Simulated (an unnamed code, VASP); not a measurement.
## ScRu3 in VASP and in the unnamed code

Contents of INCAR:

```
SYSTEM = ScRu3
PREC = Accurate
ENCUT = 560
EDIFF = 1E-6
ISMEAR = 0
SIGMA = 0.1
LREAL = .FALSE.
LASPH = .TRUE.
NELM = 200
ALGO = Normal
ISIF = 2
LWAVE = .FALSE.
LCHARG = .TRUE.
ISPIN = 2
MAGMOM = 1 1 1 1
LORBIT = 11
LMAXMIX = 4
GGA = PE
LELF = .TRUE.
LVHAR = .TRUE.
NBANDS = 42
GGA_COMPAT = .FALSE.
```

Contents of KPOINTS:

```
regular mesh
0
G
  4 4 4
  0 0 0
```

POSCAR

```
ScRu3
1.0
    2.2922439235     -3.7315032680      0.0000000000
    2.2922439235      3.7315032680      0.0000000000
    0.0000000000      0.0000000000      4.8896352925
Sc Ru
1 3
Direct
    0.0000000000      0.0000000000      0.0000000000
    0.3399496144      0.6600503856      0.5000000000
    0.6600503856      0.3399496144      0.5000000000
    0.0000000000      0.0000000000      0.5000000000
```

Input for the unnamed code:

```yaml
crystal:
  lattice:
    - [2.2922438246, -3.731503259, 0.0]
    - [2.2922438246, 3.731503259, 0.0]
    - [0.0, 0.0, 4.8896350961]
  atoms:
    - { symbol: Sc, position: [0.0, 0.0, 0.0], spin: 1.0 }
    - { symbol: Ru, position: [0.3399496179, 0.6600503821, 0.5], spin: 1.0 }
    - { symbol: Ru, position: [0.6600503821, 0.3399496179, 0.5], spin: 1.0 }
    - { symbol: Ru, position: [0.0, 0.0, 0.5], spin: 1.0 }
basis:
  ecutwfc: 420
kpoints:
  mp_grid: { grid: [4, 4, 4] }
hamiltonian:
  xc: pbe
scf:
  occupations: { method: gaussian, width: 0.1 }
  lower_state_search: "off"
output:
  forces: true
  stress: true
  eigenvalues: true
  populations: true
magnetization:
  spin_polarized: true
```

Alike in both runs: task single point; functional PBE; k mesh 4 × 4 × 4; occupations gaussian, width 0.1 eV; collinear spin.

|  | VASP | unnamed code |
| --- | --- | --- |
| version | VASP 6.6.1 | unnamed code |
| potentials or method | VASP PAW PBE potentials, release 64 (Sc_sv, Ru_sv) | scalar-relativistic, plane waves, PAW |
| plane-wave cutoff (eV) | 560 | 420 |
| valence electrons in the cell | 59 | 59 |

|  | VASP | unnamed code | unnamed code less VASP |
| --- | --- | --- | --- |
| gap on the k mesh at the Fermi level (eV) | none | none | - |
| pressure (GPa) | 0.3 | 0.3 | +0.07 |
| traceless stress, the component that is largest in VASP (GPa) | -1.50 | -1.30 | +0.198 |
| rms of the force components (eV/Å) | 0.004 | 0.004 | -0.0005 |
| net moment per atom (μB) | 0.30 | 0.29 | -0.002 |
| size of the moment on the site where the two differ most (μB) | 0.43 | 0.40 | -0.028 |

Site moments also hang on the region over which each program counts them. Atom by atom the forces differ by 0.001 eV/Å (rms over components). A gap of «none» marks a metal or a gap that the smearing closes. The functional is the same, so the differences come from potentials, cutoffs and numerics.

The k mesh is coarse, so the values compare programs but aren't converged.

Time and hardware:

|  | VASP | unnamed code |
| --- | --- | --- |
| wall time | not given | 16 s |
| run on | 1 core | 1 thread |
| processor | Intel Xeon Platinum 8259CL (Skylake/Cascade Lake) | Arm Neoverse V1 |
| launch command | `mpirun -np 1 vasp_std > vasp.out` | `dft run input.yaml --threads 1 --pin off --max-ram 2560MiB --backend cpu --events-out ev --progress --plain --runs-dir out` |

Each run was timed once on a shared host, so it is rough. A run may also have computed things that aren't shown. The unnamed code was a development build.
